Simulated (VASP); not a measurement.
# TiTe2 (P-3m1) in VASP: relaxation of shape and atoms at fixed volume with PBEsol

Aim: the relaxation of shape and atoms at fixed volume of TiTe2 with PBEsol.

Program: VASP 6.6.1. These are calculated values, not measurements. Logs are shortened: lines on timing, memory, paths and dates and some standing lists are left out, and cuts for length are marked.

## Step 1: The cell of the first run

It takes space group P-3m1 (No. 164, trigonal). Conventional cell: a = 3.668 Å, b = 3.668 Å, c = 6.407 Å, α = 90.00°, β = 90.00°, γ = 120.00°. Ti (site symmetry -3m) has 6 Te at 2.72 Å and 6 Ti at 3.67 Å within 3.7 Å. Within 3.7 Å of Te (site symmetry 3m) lie 3 Ti at 2.72 Å and 9 Te at 3.66 to 3.67 Å.

## Step 2: Relaxation of shape and atoms at fixed volume, PBEsol (24.89 Å³/atom)

File INCAR:

```
ALGO = Normal ; EDIFF = 1E-6
EDIFFG = -0.01 ; ENCUT = 600
GGA = PS ; IBRION = 2
ISIF = 4 ; ISMEAR = 0
LASPH = True ; LCHARG = False
LREAL = False ; LWAVE = False
NELM = 100 ; NSW = 60
PREC = Accurate ; SIGMA = 0.05
```

File KPOINTS:

```
k-points
0
Gamma
  10 10 6
```

File POSCAR:

```
TiTe2
1.0
    3.6682027238      0.0000000000      0.0000000000
   -1.8341013619      3.1767567451      0.0000000000
    0.0000000000      0.0000000000      6.4068042060
Ti Te
1 2
Direct
    0.0000000000      0.0000000000      0.0000000000
    0.3333333333      0.6666666667      0.2674401903
    0.6666666667      0.3333333333      0.7325598097
```

Potentials or basis: VASP PAW PBE potentials, release 64 (Ti_sv, Te).

The run is started by

```bash
$ cat potpaw_PBE.64/Ti_sv/POTCAR potpaw_PBE.64/Te/POTCAR > POTCAR
$ mpirun -np 1 vasp_std > vasp.out
```

OUTCAR:

```text
EDIFF = 1E-6
   EDIFFG = -0.01
   ENCUT = 600
   GGA = PS
   IBRION = 2
   ISIF = 4
   ISMEAR = 0
   LASPH = True
   LREAL = False
   NELM = 100
   NSW = 60
   PREC = Accurate

 ion  position               nearest neighbor table
   1  0.000  0.000  0.000-   2 2.72   3 2.72   3 2.72   2 2.72   3 2.72   2 2.72
   2  0.333  0.667  0.267-   1 2.72   1 2.72   1 2.72   3 3.66   3 3.66   3 3.66
   3  0.667  0.333  0.733-   1 2.72   1 2.72   1 2.72   2 3.66   2 3.66   2 3.66

  LATTYP: Found a hexagonal cell.
 ALAT       =     3.6682027238
 C/A-ratio  =     1.7465785532

  Lattice vectors:

 A1 = (   3.6682027238,   0.0000000000,   0.0000000000)
 A2 = (  -1.8341013619,   3.1767567451,   0.0000000000)
 A3 = (   0.0000000000,   0.0000000000,   6.4068042060)

Analysis of symmetry for initial positions (statically):
=====================================================================
 Subroutine PRICEL returns:
 Original cell was already a primitive cell.

 Routine SETGRP: Setting up the symmetry group for a
 hexagonal supercell.

 Subroutine GETGRP returns: Found 12 space group operations
 (whereof 12 operations were pure point group operations)
 out of a pool of 24 trial point group operations.

The static configuration has the point symmetry D_3d.

Analysis of symmetry for dynamics (positions and initial velocities):
=====================================================================
 Subroutine PRICEL returns:
 Original cell was already a primitive cell.

 Routine SETGRP: Setting up the symmetry group for a
 hexagonal supercell.

 Subroutine GETGRP returns: Found 12 space group operations
 (whereof 12 operations were pure point group operations)
 out of a pool of 24 trial point group operations.

The dynamic configuration has the point symmetry D_3d.

 Subroutine INISYM returns: Found 12 space group operations
 (whereof 12 operations are pure point group operations),
 and found     1 'primitive' translations

----------------------------------------------------------------------------------------

                                     Primitive cell

  volume of cell :      74.6584

  direct lattice vectors                    reciprocal lattice vectors
     3.668202724  0.000000000  0.000000000     0.272613068  0.157393228  0.000000000
    -1.834101362  3.176756745  0.000000000     0.000000000  0.314786457  0.000000000
     0.000000000  0.000000000  6.406804206     0.000000000  0.000000000  0.156084058

  length of vectors
     3.668202724  3.668202724  6.406804206     0.314786457  0.314786457  0.156084058

  position of ions in fractional coordinates (direct lattice)
     0.000000000  0.000000000  0.000000000
     0.333333333  0.666666667  0.267440190
     0.666666667  0.333333333  0.732559810

  ion indices of the primitive-cell ions
   primitive index   ion index
                 1           1
                 2           2
                 3           3

----------------------------------------------------------------------------------------

 KPOINTS: k-points

Automatic generation of k-mesh.
 Grid dimensions read from file:
 generate k-points for:   10   10    6

 Generating k-lattice:

  Cartesian coordinates                     Fractional coordinates (reciprocal lattice)
     0.027261307  0.015739323  0.000000000     0.100000000  0.000000000  0.000000000
     0.000000000  0.031478646  0.000000000     0.000000000  0.100000000  0.000000000
     0.000000000  0.000000000  0.026014010     0.000000000  0.000000000  0.166666667

  Length of vectors
     0.031478646  0.031478646  0.026014010

  Shift w.r.t. Gamma in fractional coordinates (k-lattice)
     0.000000000  0.000000000  0.000000000

 Subroutine IBZKPT returns following result:
 ===========================================

 Found     72 irreducible k-points:

 Following reciprocal coordinates:
            Coordinates               Weight
  0.000000  0.000000  0.000000      1.000000
  0.100000  0.000000  0.000000      6.000000
  0.200000  0.000000  0.000000      6.000000
  0.300000  0.000000  0.000000      6.000000
  0.400000  0.000000  0.000000      6.000000
  0.500000  0.000000  0.000000      3.000000
[... 16 lines left out ...]
  0.000000  0.400000  0.166667      6.000000
  0.500000  0.000000  0.166667      6.000000
 [... further k-points ...]
   k-points           NKPTS =     72   k-points in BZ     NKDIM =     72   number of bands    NBANDS=     16
   number of dos      NEDOS =    301   number of ions     NIONS =      3
   total plane-waves  NPLWV =  48600
   dimension x,y,z NGX =    30 NGY =   30 NGZ =   54
   dimension x,y,z NGXF=    60 NGYF=   60 NGZF=  108
   ions per type =               1   2
   NGX,Y,Z   is equivalent  to a cutoff of  13.60, 13.60, 14.01 a.u.
   NGXF,Y,Z  is equivalent  to a cutoff of  27.19, 27.19, 28.02 a.u.
 SYSTEM =  unknown system
   PREC   = accura    normal or accurate (medium, high low for compatibility)
   ISTART =      0    job   : 0-new  1-cont  2-samecut
   ICHARG =      2    charge: 1-file 2-atom 10-const
   ISPIN  =      1    spin polarized calculation?
   LNONCOLLINEAR =      F non collinear calculations
   LSORBIT =      F    spin-orbit coupling
   LASPH  =      T    aspherical Exc in radial PAW
   ENCUT  =  600.0 eV  44.10 Ry    6.64 a.u.   7.33  7.33 12.80*2*pi/ulx,y,z
   NELM   =    100;   NELMIN=  2; NELMDL= -5     # of ELM steps
   EDIFF  = 0.1E-05   stopping-criterion for ELM
   LREAL  =      F    real-space projection
   EDIFFG = -.1E-01   stopping-criterion for IOM
   NSW    =     60    number of steps for IOM
   IBRION =      2    ionic relax: 0-MD 1-quasi-New 2-CG
   NFREE  =      1    steps in history (QN), initial steepest desc. (CG)
   ISIF   =      4    stress and relaxation
   ISYM   =      2    0-nonsym 1-usesym 2-fastsym
   POTIM  = 0.5000    time-step for ionic-motion
   TEBEG  =    0.0;   TEEND  =   0.0 temperature during run
   PSTRESS=    0.0 pullay stress
   NELECT =      24.0000    total number of electrons
   NUPDOWN=      -1.0000    fix difference up-down
   EMIN   =  10.00;   EMAX   =-10.00  energy-range for DOS
   EFERMI =   0.00;   METHOD = LEGACY
   ISMEAR =     0;   SIGMA  =   0.05  broadening in eV -4-tet -1-fermi 0-gaus
   EFERMI_NEDOS =   21; number of points for ismear=-14 and -15
   IALGO  =     38    algorithm
   IMIX   =      4    mixing-type and parameters
     AMIX     =   0.40;   BMIX     =  1.00
     AMIX_MAG =   1.60;   BMIX_MAG =  1.00
  volume/ion in A,a.u.               =      24.89       167.94
  Fermi-wavevector in a.u.,A,eV,Ry     =   1.121465  2.119261 17.111821  1.257683
  Thomas-Fermi vector in A             =   2.258118
   LORBIT       =      0    0 simple, 1 ext, 2 COOP (PROOUT), +10 PAW based schemes
   GGA     = PS    functional components
   LHFCALC =     F    Hartree Fock is set to
   AEXX    =    0.0000 exact exchange contribution
   IVDW    =     0    specifies the selected vdW correction
   LEPSILON=     F    determine dielectric tensor
   LRPA    =     F    only Hartree local field effects (RPA)
 conjugate gradient relaxation of ions
 non-spin polarized calculation
 Gauss-broadening in eV      SIGMA  =   0.05
  energy-cutoff  :      600.00
  volume of cell :       74.66
 maximum number of plane-waves:      2527
 NGX is ok and might be reduce to    30

--------------------------------------- Ionic step        1  -------------------------------------------

 number of electron      23.9999999 magnetization

 Free energy of the ion-electron system (eV)
  ---------------------------------------------------
  ext. energy  EPLUGINS =         0.00000000
  ---------------------------------------------------
  free energy    TOTEN  =       -17.53625874 eV

  energy without entropy =      -17.53488848  energy(sigma->0) =      -17.53557361

------------------------ aborting loop because EDIFF is reached ----------------------------------------

  FORCE on cell =-STRESS in cart. coord.  units (eV):
  Direction    XX          YY          ZZ          XY          YZ          ZX
  --------------------------------------------------------------------------------------
  -------------------------------------------------------------------------------------
  Total        0.6966381      0.6966381      0.7824696      0.0000000     -0.0000000      0.0000000
  in kB       14.9499262     14.9499262     16.7918797      0.0000000     -0.0000000      0.0000000
  external PRESSURE =      15.5639107 kB  Pullay stress =       0.0000000 kB
[... 133 lines left out ...]
  energy  without entropy=      -17.5388025948  energy(sigma->0) =      -17.53943224

--------------------------------------- Ionic step        5  -------------------------------------------

 number of electron      23.9999999 magnetization

 Free energy of the ion-electron system (eV)
  ---------------------------------------------------
  ext. energy  EPLUGINS =         0.00000000
  ---------------------------------------------------
  free energy    TOTEN  =       -17.54029313 eV

  energy without entropy =      -17.53888203  energy(sigma->0) =      -17.53958758

 E-fermi :   7.5978     XC(G=0): -10.3619

 val. band max:        7.5961847599   @ k =   0.1000   0.0000   0.3333
 cond. band min:       7.6299192094   @ k =   0.4000   0.0000   0.1667
 fundamental gap:      0.0337344495
 Fermi energy:         7.5977943764

 k-point     1 :       0.0000    0.0000    0.0000
  band No.  band energies     occupation
      1     -49.4895      2.00000
      2     -25.8578      2.00000
      3     -25.8578      2.00000
      4     -25.8285      2.00000
      5      -5.2517      2.00000
      6      -3.5313      2.00000
[... 8 lines left out ...]
     15       8.9578      0.00000
     16      10.7970      0.00000
[... 420 lines left out ...]
  band No.  band energies     occupation
      1     -49.4848      2.00000
      2     -25.9166      2.00000
      3     -25.8712      2.00000
      4     -25.8144      2.00000
      5      -3.2289      2.00000
      6      -2.9435      2.00000
[... 8 lines left out ...]
     15       9.2782      0.00000
     16      10.2227      0.00000

 [... further k-points ...]

------------------------ aborting loop because EDIFF is reached ----------------------------------------

  FORCE on cell =-STRESS in cart. coord.  units (eV):
  Direction    XX          YY          ZZ          XY          YZ          ZX
  --------------------------------------------------------------------------------------
  -------------------------------------------------------------------------------------
  Total        0.3725279      0.3725279      0.3682106      0.0000000     -0.0000000      0.0000000
  in kB        7.9944874      7.9944874      7.9018372      0.0000000     -0.0000000      0.0000000
  external PRESSURE =       7.9636040 kB  Pullay stress =       0.0000000 kB
[... 18 lines left out ...]
  FREE ENERGIE OF THE ION-ELECTRON SYSTEM (eV)
  ---------------------------------------------------
  free  energy   TOTEN  =       -17.5402931271 eV

  energy  without entropy=      -17.5388820339  energy(sigma->0) =      -17.53958758

 reached required accuracy - stopping structural energy minimisation
```

It took 6.3 min on 1 thread of Intel Xeon Platinum 8259CL at 2.50GHz (Skylake/Cascade Lake), shared host; peak memory 0.29 GiB.

Results:

| Item | Value |
| --- | --- |
| Free energy | -17.5403 eV |
| Energy gained by relaxing | 1.3 meV/atom |
| Ionic steps | 5 |
| Pressure after relaxing | 0.8 GPa |
| Band gap on the k mesh | zero (bands 12 and 13 overlap by 0.88 eV) |

Step by step:
```
step  energy change (eV)  largest force (eV/Å)  pressure (GPa)  volume (Å³)
   1              0.0000                0.1979            1.56        74.66
   2             -0.0028                0.0915            1.19        74.66
   3             -0.0034                0.0093            0.91        74.66
   4             -0.0038                0.0064            0.86        74.66
   5             -0.0040                0.0012            0.80        74.66
```

Final structure:
```
Ti Te
1.0
     3.67561    0.00000    0.00000
    -1.83780    3.18317    0.00000
     0.00000    0.00000    6.38102
Ti Te
1 2
Direct
  0.00000 0.00000 0.00000
  0.33333 0.66667 0.27074
  0.66667 0.33333 0.72926
```

Levels at points of the mesh, in eV from the Fermi level:
```tsv
k point	band 8	band 9	band 10	band 11	band 12	band 13	band 14	band 15	band 16
(0.00, 0.00, 0.00)	-1.59	-1.59	0.21	0.46	0.46	0.72	1.36	1.36	3.20
(0.50, 0.00, 0.00)	-4.00	-2.96	-2.56	-1.72	-1.14	-0.05	1.32	1.68	2.46
(0.00, 0.00, 0.50)	-3.08	-1.49	-1.49	0.44	0.44	0.93	0.93	1.11	3.77
(0.50, 0.00, 0.50)	-5.00	-2.62	-2.08	-0.93	-0.44	-0.42	1.32	1.67	2.66
```

Caveat: the PAW data sets were made with another functional, which shifts forces and pressure a little; spin-orbit coupling is left out, which moves the levels of the heavy elements; this functional lacks dispersion, which binds layers or chains, so the pressure and a relaxed spacing across them are unreliable.

The gap in the log of VASP goes by the Fermi energy; the results here count the filled bands.